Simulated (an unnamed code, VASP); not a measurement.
**One calculation of WCl4F2, two programs**

The input INCAR:

```
SYSTEM = WCl4F2
PREC = Accurate ; ENCUT = 600
EDIFF = 1E-7 ; ISMEAR = 0
SIGMA = 0.15 ; LREAL = .FALSE.
LASPH = .TRUE. ; NELM = 100
ALGO = Normal ; ISIF = 3
LWAVE = .FALSE. ; LCHARG = .FALSE.
GGA = PE ; IBRION = 2
NSW = 36 ; EDIFFG = -0.08
```

Contents of KPOINTS:

```
Automatic mesh
0
G
  3 3 3
  0 0 0
```

The input POSCAR:

```
WCl4F2
1.0
   -3.3000000000      3.3000000000      3.4000000000
    3.3000000000     -3.3000000000      3.4000000000
    3.3000000000      3.3000000000     -3.4000000000
W Cl F
1 4 2
Direct
    0.0000000000      0.0000000000      0.0000000000
    0.7570000000      0.2430000000      0.0000000000
    0.7570000000      0.7570000000      0.5140000000
    0.2430000000      0.2430000000      0.4860000000
    0.2430000000      0.7570000000      0.0000000000
    0.7280000000      0.7280000000      0.0000000000
    0.2720000000      0.2720000000      0.0000000000
```

Input for the unnamed code:

```yaml
crystal:
  lattice:
    - [-3.3, 3.3, 3.4]
    - [3.3, -3.3, 3.4]
    - [3.3, 3.3, -3.4]
  atoms:
    - { symbol: W, position: [0.0, 0.0, 0.0] }
    - { symbol: Cl, position: [0.757, 0.243, 0.0] }
    - { symbol: Cl, position: [0.757, 0.757, 0.514] }
    - { symbol: Cl, position: [0.243, 0.243, 0.486] }
    - { symbol: Cl, position: [0.243, 0.757, 0.0] }
    - { symbol: F, position: [0.728, 0.728, 0.0] }
    - { symbol: F, position: [0.272, 0.272, 0.0] }
basis:
  ecutwfc: 420
kpoints:
  mp_grid: { grid: [3, 3, 3] }
hamiltonian:
  xc: pbe
scf:
  occupations: { method: gaussian, width: 0.15 }
  lower_state_search: "off"
output:
  forces: true
  stress: true
  eigenvalues: true
relax:
  adjacent_minimum: "off"
  f_tol: 0.08
  max_steps: 16
  cell: { stress_tol: 0.8 }
```

Alike in both runs: task relaxation of cell and atoms; functional PBE; k mesh 3 × 3 × 3; occupations gaussian, width 0.15 eV; no spin polarisation.

```csv
,VASP,unnamed code
version,VASP 6.6.1,unnamed code
potentials or method,"VASP PAW PBE potentials, release 64 (W_sv, Cl, F), cutoff 600 eV","scalar-relativistic, plane waves, PAW"
valence electrons in the cell,56,56
```

|  | VASP | unnamed code | unnamed code less VASP |
| --- | --- | --- | --- |
| gap on the k mesh at the Fermi level, each at its own relaxed structure (eV) | 1.66 | 1.62 | -0.045 |
| relaxed volume (Å³/atom) | 28.97 | 29.25 | +0.277 |
| relaxed length of the cell vector where the two differ most in proportion (Å) | 6.414 | 6.439 | +0.0244 |

The k mesh is coarse, so the values compare programs but aren't converged. Neither program's run includes spin-orbit coupling. Noted on VASP's run: the volume moved by over 15 %.

How long it took:

|  | unnamed code | VASP |
| --- | --- | --- |
| wall time | 6 s | not given |
| run on | 1 thread | 1 core |
| processor | AMD EPYC 9R45 (Zen 5) | Intel Xeon 8259CL |
| launch command | `dft run input.yaml --threads 1 --pin off --max-ram 2560MiB --backend cpu --events-out ev --progress --plain --runs-dir out` | `mpirun -np 1 vasp_std > vasp.out` |

Each run was timed once on a shared host, so it is rough. The unnamed code's time covers its whole relaxation, of 7 steps. The unnamed code was a development build. These times show the scale of the cost.
